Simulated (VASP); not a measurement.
# CdTe: single point with LDA

Crystal: CdTe.

```xyz
2
Lattice="0.0000 3.0589 3.0589 3.0589 0.0000 3.0589 3.0589 3.0589 0.0000" Properties=species:S:1:pos:R:3 pbc="T T T"
Cd    0.0000    0.0000    0.0000
Te    4.5884    4.5884    4.5884
```

```yaml
Program: VASP 6.6.1
Task: single point
Functional: LDA
Potentials_or_basis: VASP PAW LDA potentials, release 64 (Cd, Te)
Cutoff: 500 eV
k_mesh: 8 × 8 × 8
Occupations: gaussian, width 0.01 eV
Spin: no spin polarisation
Dipole_correction: no
Further_INCAR_settings: ALGO = Normal; EDIFF = 1e-06; NBANDS = 16
```

```json
{
  "Pressure": "9.5 GPa",
  "Band gap on the k mesh": "1.10 eV"
}
```

Levels at points of the mesh, in eV from the valence-band top:
```
           k point  band 6  band 7  band 8  band 9  band 10  band 11  band 12  band 13
(0.00, 0.00, 0.00)   -8.66    0.00    0.00    0.00     1.10     4.33     4.33     4.33
(0.50, 0.00, 0.00)   -8.15   -5.62   -1.09   -1.09     1.81     4.98     4.98     6.82
(0.50, 0.50, 0.00)   -7.95   -5.30   -2.57   -2.57     2.02     2.42     9.68     9.87
```

It took 13 s on 1 thread of Intel Xeon 8481C, on a shared host, peak memory 0.16 GiB.

Caveat: the cell stands under pressure; spin-orbit coupling is left out, which moves the levels of the heavy elements.
